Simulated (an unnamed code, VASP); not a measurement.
Two plane-wave programs on HfO2

Contents of INCAR:

```
PREC = Accurate
ENCUT = 520
EDIFF = 1E-6
ISMEAR = 0
SIGMA = 0.05
LREAL = False
LASPH = True
NELM = 100
ALGO = Normal
ISIF = 2
LWAVE = False
LCHARG = False
GGA = PE
NBANDS = 56
```

Contents of KPOINTS:

```
Automatic mesh
0
Gamma
  6 6 2
```

Contents of POSCAR:

```
HfO2
1.0
   -3.6043047991      0.0000000000      0.0000000000
    0.0000000000     -3.6043047991      0.0000000000
    0.0000000000      0.0000000000     12.0279346079
Hf O
4 8
Direct
    0.5000000000      0.5000000000      0.1765460555
    0.5000000000      0.5000000000      0.6141912103
    1.0000000000      1.0000000000      0.3953686329
    1.0000000000      1.0000000000      0.8330137877
    0.0000000000      0.5000000000      0.2611218977
    0.0000000000      0.5000000000      0.6987670526
    0.5000000000      0.0000000000      0.3107927906
    0.5000000000      0.0000000000      0.7484379455
    0.5000000000      0.0000000000      0.0919702132
    0.5000000000      0.0000000000      0.5296153681
    0.0000000000      0.5000000000      0.0422993203
    0.0000000000      0.5000000000      0.4799444751
```

Input for the unnamed code:

```yaml
crystal:
  lattice:
    - [-3.6043047991, 0.0, 0.0]
    - [0.0, -3.6043047991, 0.0]
    - [0.0, 0.0, 12.0279346079]
  atoms:
    - { symbol: Hf, position: [0.5, 0.5, 0.1765460555] }
    - { symbol: Hf, position: [0.5, 0.5, 0.6141912103] }
    - { symbol: Hf, position: [1.0, 1.0, 0.3953686329] }
    - { symbol: Hf, position: [1.0, 1.0, 0.8330137877] }
    - { symbol: O, position: [0.0, 0.5, 0.2611218977] }
    - { symbol: O, position: [0.0, 0.5, 0.6987670526] }
    - { symbol: O, position: [0.5, 0.0, 0.3107927906] }
    - { symbol: O, position: [0.5, 0.0, 0.7484379455] }
    - { symbol: O, position: [0.5, 0.0, 0.0919702132] }
    - { symbol: O, position: [0.5, 0.0, 0.5296153681] }
    - { symbol: O, position: [0.0, 0.5, 0.0422993203] }
    - { symbol: O, position: [0.0, 0.5, 0.4799444751] }
basis:
  ecutwfc: 420
kpoints:
  mp_grid: { grid: [6, 6, 2] }
hamiltonian:
  xc: pbe
scf:
  occupations: { method: gaussian, width: 0.05 }
output:
  forces: true
  stress: true
  eigenvalues: true
```

Alike in both runs: task single point; functional PBE; k mesh 6 × 6 × 2; occupations gaussian, width 0.05 eV; no spin polarisation.

```csv
,VASP,unnamed code
version,VASP 6.6.1,unnamed code
potentials or method,"VASP PAW PBE potentials, release 64 (Hf_pv, O)","scalar-relativistic, plane waves, PAW"
plane-wave cutoff (eV),520,420
valence electrons in the cell,88,152
```

```csv
,VASP,unnamed code,unnamed code less VASP
gap on the k mesh at the Fermi level (eV),none,none,-
pressure (GPa),-8.4,-6.0,+2.37
"traceless stress, the component that is largest in VASP (GPa)",-7.78,-7.86,-0.087
rms of the force components (eV/Å),0.923,0.946,+0.0227
```

Atom by atom the forces differ by 0.050 eV/Å (rms over components). A gap of «none» marks a metal or a gap that the smearing closes. VASP's potentials hold 88 valence electrons a cell and the unnamed code's 152, so a difference there can come from the potentials and not from the codes.

Neither program's run includes spin-orbit coupling.

Time and hardware:

- unnamed code: 26 s of wall time on 2 threads of an Arm Neoverse V2, started by `dft run input.yaml --threads 2 --pin off --max-ram 5120MiB --backend cpu --events-out ev --progress --plain --runs-dir out`.

Each time is that of a single run on a host shared with other jobs, which can slow it. A run may also have computed things that aren't shown. The unnamed code was a development build. These times show the scale of the cost.
